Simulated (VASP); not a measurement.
# Mg108O107 (a cell with a defect) in VASP: a series of runs

Runs on Mg108O107 (a cell with a defect). Level: PBEsol. Tasks: single point, relaxation of the atoms.

All numbers are computed with VASP 6.6.1; they aren't measurements. Logs are shortened: lines on timing, memory, paths and dates and some standing lists are left out, and cuts for length are marked.

### 1 The cell of the first run

The cell holds a defect, 215 atoms: a = 12.643 Å, b = 12.643 Å, c = 12.643 Å, α = 90.00°, β = 90.00°, γ = 90.00°.

### 2 Single point, PBEsol

The input, INCAR:

```
SYSTEM = Mg108O107
PREC     = Accurate       ! precision mode
ENCUT    = 520            ! plane-wave cutoff, eV
EDIFF    = 1E-7           ! SCF threshold, eV
ISMEAR   = -1             ! smearing method
SIGMA    = 0.05           ! smearing width, eV
LREAL    = Auto         
LASPH    = .TRUE.         ! aspherical terms in the spheres
NELM     = 80             ! most SCF steps
ALGO     = Normal         ! electronic algorithm
ISIF     = 2              ! what is computed and relaxed
LWAVE    = .FALSE.        ! write WAVECAR
LCHARG   = .FALSE.        ! write CHGCAR
GGA      = PS             ! functional
NBANDS   = 542            ! bands
LUSENCCL = .FALSE.
```

The input, KPOINTS:

```
regular mesh
0
G
  1 1 1
  0 0 0
```

The input, POSCAR:

```
Mg108O107
1.0
   12.6432110000      0.0000000000      0.0000000000
    0.0000000000     12.6432110000      0.0000000000
    0.0000000000      0.0000000000     12.6432110000
O Mg
107 108
Direct
    0.1665240000      0.9998460000      0.9998010000
    0.1664970000      0.9998530000      0.3330430000
    0.1665040000      0.9998560000      0.6664680000
    0.1665050000      0.3331270000      0.9997830000
    0.1664420000      0.3330910000      0.3330550000
    0.1664190000      0.3331250000      0.6665240000
[... 207 lines left out ...]
    0.6668200000      0.8335610000      0.4997650000
    0.6666540000      0.8332190000      0.8331850000
```

Potentials or basis: VASP PAW PBE potentials, release 64 (O, Mg).

Started as:

```
> cat potpaw_PBE.64/O/POTCAR potpaw_PBE.64/Mg/POTCAR > POTCAR
> mpirun -np 1 vasp_gam > vasp.out
```

OUTCAR:

```text
SYSTEM = Mg108O107
   PREC = Accurate
   ENCUT = 520
   EDIFF = 1E-7
   ISMEAR = -1
   LREAL = Auto
   LASPH = .TRUE.
   NELM = 80
   ISIF = 2
   GGA = PS

 ion  position               nearest neighbor table
   1  0.167  1.000  1.000- 108 2.11 141 2.11 135 2.11 162 2.11 117 2.11 164 2.11
   2  0.166  1.000  0.333- 109 2.11 136 2.11 162 2.11 118 2.11 142 2.11 163 2.11
   3  0.167  1.000  0.666- 137 2.11 110 2.11 119 2.11 164 2.11 143 2.11 163 2.11
   4  0.167  0.333  1.000- 111 2.11 120 2.11 135 2.11 165 2.11 138 2.11 167 2.11
   5  0.166  0.333  0.333- 112 2.11 165 2.11 136 2.11 166 2.11 139 2.11 121 2.11
   6  0.166  0.333  0.667- 113 2.11 167 2.11 137 2.11 166 2.11 140 2.11 122 2.11
[... 276 lines left out ...]
                           109 2.98 186 2.98 114 2.98 180 2.98 162 2.98 108 2.98 141 2.98 160 2.98
 196  1.000  0.833  0.500- 106 2.10  89 2.10  56 2.11  36 2.11  62 2.11  35 2.11 169 2.98 187 2.98
                           181 2.98 163 2.98 109 2.98 110 2.98 143 2.98 142 2.98 160 2.98 161 2.98
 197  1.000  0.833  0.833-  57 2.11  34 2.11 107 2.11  63 2.11  90 2.11  36 2.11 182 2.98 116 2.98
                           164 2.98 108 2.98 159 2.98 141 2.98 170 2.98 114 2.98 110 2.98 161 2.98
 198  0.333  0.166  0.166-  38 2.11  64 2.11  67 2.11  37 2.11  82 2.11  91 2.11 145 2.98 174 2.98
                           117 2.98 162 2.98 118 2.98 120 2.98 165 2.98 135 2.98 136 2.98 171 2.98
 199  0.333  0.166  0.500-  65 2.10  68 2.10  83 2.11  38 2.11  39 2.11  92 2.11 175 2.97 163 2.98
                           118 2.98 119 2.98 136 2.98 137 2.98 172 2.98 166 2.98 121 2.98 122 2.98
 200  0.333  0.166  0.833-  66 2.11  39 2.11  84 2.11  93 2.11  37 2.11  69 2.11 146 2.98 117 2.98
                           176 2.98 119 2.98 164 2.98 120 2.98 135 2.98 137 2.98 167 2.98 173 2.98
 201  0.333  0.500  0.166-  40 2.10  41 2.10  85 2.11  67 2.11  70 2.11  94 2.11 148 2.97 138 2.98
                           123 2.98 120 2.98 165 2.98 168 2.98 147 2.98 139 2.98 124 2.98 121 2.98
 202  0.332  0.500  0.500-  86 2.09  42 2.11  71 2.11  41 2.12  68 2.12 139 2.97 140 2.97 169 2.97
                           166 2.97 125 2.98 122 2.98 121 2.98 124 2.98 149 3.00 178 3.01 148 3.01
 203  0.333  0.500  0.833-  40 2.10  42 2.10  87 2.11  69 2.11  72 2.11  95 2.11 149 2.97 138 2.98
                           120 2.98 167 2.98 123 2.98 170 2.98 147 2.98 140 2.98 125 2.98 122 2.98
 204  0.333  0.833  0.166-  64 2.11  44 2.11  43 2.11  88 2.11  70 2.11  96 2.11 151 2.98 118 2.98
                           177 2.98 162 2.98 123 2.98 117 2.98 141 2.98 171 2.98 142 2.98 168 2.98
 205  0.333  0.833  0.500-  71 2.10  65 2.10  89 2.11  45 2.11  44 2.11  97 2.11 178 2.97 163 2.98
                           119 2.98 118 2.98 142 2.98 143 2.98 172 2.98 169 2.98 125 2.98 124 2.98
 206  0.333  0.833  0.833-  66 2.11  90 2.11  72 2.11  43 2.11  45 2.11  98 2.11 152 2.98 179 2.98
                           119 2.98 123 2.98 164 2.98 141 2.98 170 2.98 143 2.98 117 2.98 150 2.98
 207  0.667  0.166  0.166-  46 2.11  73 2.11  76 2.11  99 2.11  47 2.11  91 2.11 174 2.98 145 2.98
                           129 2.98 126 2.98 127 2.98 153 2.98 180 2.98 154 2.98 183 2.98 171 2.98
 208  0.667  0.166  0.500-  74 2.10  77 2.10 100 2.11  47 2.11  48 2.11  92 2.11 175 2.97 181 2.98
                           127 2.98 128 2.98 154 2.98 155 2.98 172 2.98 184 2.98 131 2.98 130 2.98
 209  0.667  0.166  0.833-  75 2.11  46 2.11 101 2.11  48 2.11  78 2.11  93 2.11 126 2.98 146 2.98
                           128 2.98 176 2.98 129 2.98 182 2.98 153 2.98 173 2.98 185 2.98 155 2.98
 210  0.667  0.500  0.166-  49 2.10  50 2.10 102 2.11  76 2.11  79 2.11  94 2.11 148 2.97 156 2.98
                           129 2.98 132 2.98 183 2.98 186 2.98 147 2.98 157 2.98 130 2.98 133 2.98
 211  0.668  0.500  0.500- 103 2.09  50 2.11  77 2.12  51 2.12  80 2.12 157 2.97 158 2.97 187 2.97
                           184 2.97 130 2.98 133 2.98 134 2.98 131 2.98 148 3.01 178 3.01 175 3.01
 212  0.667  0.500  0.833-  49 2.10  51 2.10 104 2.11  78 2.11  81 2.11  95 2.11 149 2.97 156 2.98
                           129 2.98 132 2.98 188 2.98 147 2.98 185 2.98 158 2.98 134 2.98 131 2.98
 213  0.667  0.833  0.166-  73 2.11  52 2.11  53 2.11 105 2.11  79 2.11  96 2.11 127 2.98 151 2.98
                           126 2.98 177 2.98 180 2.98 132 2.98 159 2.98 171 2.98 160 2.98 186 2.98
 214  0.667  0.834  0.500-  74 2.10  80 2.10 106 2.11  54 2.11  53 2.11  97 2.11 178 2.97 181 2.98
                           127 2.98 128 2.98 172 2.98 160 2.98 161 2.98 187 2.98 133 2.98 134 2.98
 215  0.667  0.833  0.833-  52 2.11  75 2.11 107 2.11  81 2.11  98 2.11  54 2.11 132 2.98 126 2.98
                           152 2.98 128 2.98 179 2.98 182 2.98 188 2.98 161 2.98 159 2.98 173 2.98

  LATTYP: Found a simple cubic cell.
 ALAT       =    12.6432110000

  Lattice vectors:

 A1 = (  12.6432110000,   0.0000000000,   0.0000000000)
 A2 = (   0.0000000000,  12.6432110000,   0.0000000000)
 A3 = (   0.0000000000,   0.0000000000,  12.6432110000)

Analysis of symmetry for initial positions (statically):
=====================================================================
 Subroutine PRICEL returns:
 Original cell was already a primitive cell.

 Routine SETGRP: Setting up the symmetry group for a
 simple cubic supercell.

 Subroutine GETGRP returns: Found  1 space group operations
 (whereof  1 operations were pure point group operations)
 out of a pool of 48 trial point group operations.

The static configuration has the point symmetry C_1 .

Analysis of symmetry for dynamics (positions and initial velocities):
=====================================================================
 Subroutine PRICEL returns:
 Original cell was already a primitive cell.

 Routine SETGRP: Setting up the symmetry group for a
 simple cubic supercell.

 Subroutine GETGRP returns: Found  1 space group operations
 (whereof  1 operations were pure point group operations)
 out of a pool of 48 trial point group operations.

The dynamic configuration has the point symmetry C_1 .

 Subroutine INISYM returns: Found  1 space group operations
 (whereof  1 operations are pure point group operations),
 and found     1 'primitive' translations

----------------------------------------------------------------------------------------

                                     Primitive cell

  volume of cell :    2021.0272

  direct lattice vectors                    reciprocal lattice vectors
    12.643211000  0.000000000  0.000000000     0.079093831  0.000000000  0.000000000
     0.000000000 12.643211000  0.000000000     0.000000000  0.079093831  0.000000000
     0.000000000  0.000000000 12.643211000     0.000000000  0.000000000  0.079093831

  length of vectors
    12.643211000 12.643211000 12.643211000     0.079093831  0.079093831  0.079093831

  position of ions in fractional coordinates (direct lattice)
     0.166524000  0.999846000  0.999801000
     0.166497000  0.999853000  0.333043000
     0.166504000  0.999856000  0.666468000
     0.166505000  0.333127000  0.999783000
     0.166442000  0.333091000  0.333055000
     0.166419000  0.333125000  0.666524000
[... 21 lines left out ...]
     0.999924000  0.166467000  0.999784000
     0.999888000  0.166465000  0.333033000
   k-points           NKPTS =      1   k-points in BZ     NKDIM =      1   number of bands    NBANDS=    542
   number of dos      NEDOS =    301   number of ions     NIONS =    215
   total plane-waves  NPLWV = 884736
   dimension x,y,z NGX =    96 NGY =   96 NGZ =   96
   dimension x,y,z NGXF=   192 NGYF=  192 NGZF=  192
   ions per type =             107 108
   NGX,Y,Z   is equivalent  to a cutoff of  12.62, 12.62, 12.62 a.u.
   NGXF,Y,Z  is equivalent  to a cutoff of  25.25, 25.25, 25.25 a.u.
 SYSTEM =  Mg108O107
   PREC   = accura    normal or accurate (medium, high low for compatibility)
   ISTART =      0    job   : 0-new  1-cont  2-samecut
   ICHARG =      2    charge: 1-file 2-atom 10-const
   ISPIN  =      1    spin polarized calculation?
   LNONCOLLINEAR =      F non collinear calculations
   LSORBIT =      F    spin-orbit coupling
   LASPH  =      T    aspherical Exc in radial PAW
   ENCUT  =  520.0 eV  38.22 Ry    6.18 a.u.  23.51 23.51 23.51*2*pi/ulx,y,z
   NELM   =     80;   NELMIN=  2; NELMDL= -5     # of ELM steps
   EDIFF  = 0.1E-06   stopping-criterion for ELM
   LREAL  =      T    real-space projection
   EDIFFG = 0.1E-05   stopping-criterion for IOM
   NSW    =      0    number of steps for IOM
   IBRION =     -1    ionic relax: 0-MD 1-quasi-New 2-CG
   NFREE  =      0    steps in history (QN), initial steepest desc. (CG)
   ISIF   =      2    stress and relaxation
   ISYM   =      2    0-nonsym 1-usesym 2-fastsym
   POTIM  = 0.5000    time-step for ionic-motion
   TEBEG  =    0.0;   TEEND  =   0.0 temperature during run
   PSTRESS=    0.0 pullay stress
   NELECT =     858.0000    total number of electrons
   NUPDOWN=      -1.0000    fix difference up-down
   EMIN   =  10.00;   EMAX   =-10.00  energy-range for DOS
   EFERMI =   0.00;   METHOD = LEGACY
   ISMEAR =    -1;   SIGMA  =   0.05  broadening in eV -4-tet -1-fermi 0-gaus
   EFERMI_NEDOS =   21; number of points for ismear=-14 and -15
   IALGO  =     38    algorithm
   IMIX   =      4    mixing-type and parameters
     AMIX     =   0.40;   BMIX     =  1.00
     AMIX_MAG =   1.60;   BMIX_MAG =  1.00
  volume/ion in A,a.u.               =       9.40        63.44
  Fermi-wavevector in a.u.,A,eV,Ry     =   1.230401  2.325120 20.597665  1.513886
  Thomas-Fermi vector in A             =   2.365251
   LORBIT       =      0    0 simple, 1 ext, 2 COOP (PROOUT), +10 PAW based schemes
   GGA     = PS    functional components
   LHFCALC =     F    Hartree Fock is set to
   AEXX    =    0.0000 exact exchange contribution
   IVDW    =     0    specifies the selected vdW correction
   LEPSILON=     F    determine dielectric tensor
   LRPA    =     F    only Hartree local field effects (RPA)
 non-spin polarized calculation
  energy-cutoff  :      520.00
  volume of cell :     2021.03
 maximum number of plane-waves:     27218
 NGX is ok and might be reduce to    96

 number of electron     857.9999677 magnetization

 Free energy of the ion-electron system (eV)
  ---------------------------------------------------
  ext. energy  EPLUGINS =         0.00000000
  ---------------------------------------------------
  free energy    TOTEN  =     -1339.33936478 eV

  energy without entropy =    -1339.33936478  energy(sigma->0) =    -1339.33936478

 E-fermi :   6.6569     XC(G=0): -11.2830

 val. band max:        5.4992226511   @ k =   0.0000   0.0000   0.0000
 cond. band min:       7.7950945996   @ k =   0.0000   0.0000   0.0000
 fundamental gap:      2.2958719485
 Fermi energy:         6.6568912058

 k-point     1 :       0.0000    0.0000    0.0000
  band No.  band energies     occupation
      1     -14.1619      2.00000
      2     -13.7966      2.00000
      3     -13.7958      2.00000
      4     -13.7939      2.00000
      5     -13.7934      2.00000
      6     -13.7931      2.00000
[... 433 lines left out ...]
    440      10.5626      0.00000
    441      10.5648      0.00000
 [bands above 441 left out]

------------------------ aborting loop because EDIFF is reached ----------------------------------------

  FORCE on cell =-STRESS in cart. coord.  units (eV):
  Direction    XX          YY          ZZ          XY          YZ          ZX
  --------------------------------------------------------------------------------------
  -------------------------------------------------------------------------------------
  Total       -3.7538354     -3.7932502     -3.9087284     -0.0316966     -0.0954117     -0.0565375
  in kB       -2.9758679     -3.0071142     -3.0986599     -0.0251276     -0.0756380     -0.0448203
  external PRESSURE =      -3.0272140 kB  Pullay stress =       0.0000000 kB

 VOLUME and BASIS-vectors are now :
 -----------------------------------------------------------------------------
  energy-cutoff  :      520.00
  volume of cell :     2021.03
      direct lattice vectors                 reciprocal lattice vectors
    12.643211000  0.000000000  0.000000000     0.079093831  0.000000000  0.000000000
     0.000000000 12.643211000  0.000000000     0.000000000  0.079093831  0.000000000
     0.000000000  0.000000000 12.643211000     0.000000000  0.000000000  0.079093831

 POSITION                                       TOTAL-FORCE (eV/Angst)
 -----------------------------------------------------------------------------------
      2.10540     12.64126     12.64070         0.005806      0.000313     -0.004672
      2.10506     12.64135      4.21073         0.005311     -0.001250      0.004856
      2.10515     12.64139      8.42630         0.004358     -0.002444     -0.001888
      2.10516      4.21179     12.64047         0.004661      0.000534     -0.002690
      2.10436      4.21134      4.21088         0.005522      0.003076      0.003633
      2.10407      4.21177      8.42700         0.004877      0.001406     -0.011743
[... 207 lines left out ...]
      8.43075     10.53889      6.31863         0.003028      0.005422     -0.000280
      8.42865     10.53456     10.53413         0.000590      0.003069     -0.002159
 -----------------------------------------------------------------------------------
    total drift:                               -0.035849     -0.054184     -0.076754

  FREE ENERGIE OF THE ION-ELECTRON SYSTEM (eV)
  ---------------------------------------------------
  free  energy   TOTEN  =     -1339.3393647804 eV

  energy  without entropy=    -1339.3393647799  energy(sigma->0) =    -1339.33936478
```

Wall time 5.2 min (1 × NVIDIA H100 80GB with 1 thread of AMD EPYC 7R13 (Zen 3), shared host); peak memory 2.1 GiB.

Results:

```
Free energy            : -1339.3394 eV
Pressure               : -0.3 GPa
Largest force          : 0.030 eV/Å
Band gap on the k mesh : 2.30 eV
```

Levels at points of the mesh, in eV from the valence-band top:
| k point | band 427 | band 428 | band 429 | band 430 | band 431 | band 432 |
| --- | --- | --- | --- | --- | --- | --- |
| (0.00, 0.00, 0.00) | -2.48 | -2.48 | 0.00 | 2.30 | 3.75 | 3.75 |

Caveat: the k points lie up to 0.50 Å⁻¹ apart; the PAW data sets were made with another functional, which shifts forces and pressure a little.

[end of part 1 of 3]
